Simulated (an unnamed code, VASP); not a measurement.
MgSe in VASP and in the unnamed code

INCAR

```
SYSTEM = MgSe
PREC = Accurate
ENCUT = 600
EDIFF = 1E-6
ISMEAR = 0
SIGMA = 0.01
LREAL = .FALSE.
LASPH = .TRUE.
NELM = 120
ALGO = Normal
ISIF = 2
LWAVE = .FALSE.
LCHARG = .FALSE.
GGA = PS
NBANDS = 11
GGA_COMPAT = .FALSE.
```

File KPOINTS:

```
Automatic mesh
0
G
  6 6 6
  0 0 0
```

File POSCAR:

```
MgSe
1.0
    0.0000000000      2.9388459905      3.0100674505
    2.9388459905      0.0000000000      3.0100674505
    2.9388459905      2.9388459905      0.0000000000
Mg Se
1 1
Direct
    0.0000000000      0.0000000000      0.0000000000
    0.2500000000      0.2500000000      0.2500000000
```

Input for the unnamed code:

```yaml
crystal:
  lattice:
    - [0.0, 2.9388459905, 3.0100674505]
    - [2.9388459905, 0.0, 3.0100674505]
    - [2.9388459905, 2.9388459905, 0.0]
  atoms:
    - { symbol: Mg, position: [0.0, 0.0, 0.0] }
    - { symbol: Se, position: [0.25, 0.25, 0.25] }
basis: {}
kpoints:
  mp_grid: { grid: [6, 6, 6] }
  band_path:
    path:
      - [0.0, 0.0, 0.0]
      - [0.0, 0.0, 0.0]
      - [0.0, 0.0, 0.0]
      - [0.0, 0.0, 0.0]
      - [0.0, 0.0, 0.0]
      - [0.0, 0.0, 0.0]
      - [0.0, 0.0, 0.0]
      - [0.0, 0.0, 0.0]
      - [0.0, 0.0, 0.0]
      - [0.0, 0.0, 0.0]
      - [0.0, 0.0, 0.0]
      - [0.0, 0.0, 0.0]
      - [0.0, 0.0, 0.0]
      - [0.0, 0.0, 0.0]
      - [0.0, 0.0, 0.0]
      - [0.0, 0.0, 0.0]
      - [0.0, 0.0, 0.0]
      - [0.0, 0.0, 0.0]
      - [0.0, 0.0, 0.0]
      - [0.0, 0.0, 0.0]
      - [0.0, 0.0, 0.0]
      - [0.0, 0.0, 0.0]
      - [0.0, 0.0, 0.0]
      - [0.0, 0.0, 0.0]
      - [0.0, 0.0, 0.0]
      - [0.0, 0.0, 0.0]
      - [0.3, 0.3, 0.0]
      - [0.3166666667, 0.3166666667, 0.0]
      - [0.3333333333, 0.3333333333, 0.0]
      - [0.35, 0.35, 0.0]
      - [0.3666666667, 0.3666666667, 0.0]
      - [0.3833333333, 0.3833333333, 0.0]
      - [0.4, 0.4, 0.0]
      - [0.4166666667, 0.4166666667, 0.0]
      - [0.4333333333, 0.4333333333, 0.0]
      - [0.45, 0.45, 0.0]
      - [0.4666666667, 0.4666666667, 0.0]
      - [0.4833333333, 0.4833333333, 0.0]
      - [0.5, 0.5, 0.0]
      - [0.0, 0.3, 0.3]
      - [0.0, 0.3166666667, 0.3166666667]
      - [0.0, 0.3333333333, 0.3333333333]
      - [0.0, 0.35, 0.35]
      - [0.0, 0.3666666667, 0.3666666667]
      - [0.0, 0.3833333333, 0.3833333333]
      - [0.0, 0.4, 0.4]
      - [0.0, 0.4166666667, 0.4166666667]
      - [0.0, 0.4333333333, 0.4333333333]
      - [0.0, 0.45, 0.45]
      - [0.0, 0.4666666667, 0.4666666667]
      - [0.0, 0.4833333333, 0.4833333333]
      - [0.0, 0.5, 0.5]
      - [0.5, 0.5, 0.5]
      - [0.5, 0.5, 0.5]
      - [0.5, 0.5, 0.5]
      - [0.5, 0.5, 0.5]
      - [0.5, 0.5, 0.5]
      - [0.5, 0.5, 0.5]
      - [0.5, 0.5, 0.5]
      - [0.5, 0.5, 0.5]
      - [0.5, 0.5, 0.5]
      - [0.5, 0.5, 0.5]
      - [0.5, 0.5, 0.5]
      - [0.5, 0.5, 0.5]
      - [0.5, 0.5, 0.5]
      - [0.0, 0.0, 0.5]
      - [0.0, 0.0, 0.5]
      - [0.0, 0.0, 0.5]
      - [0.0, 0.0, 0.5]
      - [0.0, 0.0, 0.5]
      - [0.0, 0.0, 0.5]
      - [0.0, 0.0, 0.5]
      - [0.0, 0.0, 0.5]
      - [0.0, 0.0, 0.5]
      - [0.0, 0.0, 0.5]
      - [0.0, 0.0, 0.5]
      - [0.0, 0.0, 0.5]
      - [0.0, 0.0, 0.5]
    npoints: 1
hamiltonian:
  xc: pbesol
  pseudopotentials: { kind: all_electron, lapw: {} }
scf:
  occupations: { method: fixed }
  n_extra_bands: 5
output:
  eigenvalues: true
```

Alike in both runs: task single point; functional PBEsol; k mesh 6 × 6 × 6; no spin polarisation.

|  | VASP | unnamed code |
| --- | --- | --- |
| version | VASP 6.6.1 | unnamed code |
| potentials or method | VASP PAW PBE potentials, release 64 (Mg, Se), cutoff 600 eV | scalar-relativistic, all-electron LAPW |
| occupations | gaussian, width 0.01 eV | fixed |

|  | VASP | unnamed code | unnamed code less VASP |
| --- | --- | --- | --- |
| gap on the k mesh at the Fermi level (eV) | 2.52 | 2.52 | -0.002 |
| least direct gap on the mesh (eV) | 2.52 | 2.52 | -0.002 |

VASP's potentials were made for PBE, not for PBEsol. The unnamed code ran all-electron here, and VASP with PAW potentials.

How long it took:

- unnamed code: 13 s of wall time on 3 threads of an Intel Xeon at 2.6 GHz (Ice Lake), started by `dft run input.yaml --threads 3 --pin off --max-ram 6144MiB --backend cpu --events-out ev --progress --plain --runs-dir out`.

Each run was timed once on a shared host, so it is rough. A run may also have computed things that aren't shown. The unnamed code was a development build. These times show the scale of the cost.
